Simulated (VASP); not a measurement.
A run of VASP 6.6.1:

The input INCAR:

```
SYSTEM = Ti
PREC = Accurate
ENCUT = 550
EDIFF = 1E-8
ISMEAR = -1
SIGMA = 0.05
LREAL = .FALSE.
LASPH = .TRUE.
NELM = 300
ALGO = All
ISIF = 2
LWAVE = .FALSE.
LCHARG = .TRUE.
NBANDS = 25
IBRION = 8
NSW = 1
GGA_COMPAT = .FALSE.
ISEARCH = 1
KPAR = 4
```

The input KPOINTS:

```
regular mesh
0
G
  5 5 7
  0 0 0
```

The input POSCAR:

```
Ti
1.0
    4.5673748306      0.0000000000      0.0000000000
   -2.2836874153      3.9554626319      0.0000000000
    0.0000000000      0.0000000000      2.8262442700
Ti
3
Direct
    0.6666666667      0.3333333333      0.5000000000
    0.3333333333      0.6666666667      0.5000000000
    0.0000000000      0.0000000000      0.0000000000
```

Potentials or basis: VASP PAW LDA potentials, release 64 (Ti_sv).

Run with:

```sh
$ cat potpaw_LDA.64/Ti_sv/POTCAR > POTCAR
$ mpirun -np 4 vasp_std > vasp.out
```

Hardware: 4 MPI ranks on Intel(R) Xeon(R) Platinum 8488C (Sapphire Rapids), with other jobs on the host.

Task: Estimate the wall time of this run.

Result: It took 2.2 min on 4 MPI ranks on Intel(R) Xeon(R) Platinum 8488C (Sapphire Rapids), with other jobs on the host, peak memory 0.29 GiB a rank. Counts: scf iterations 146, k points 20.
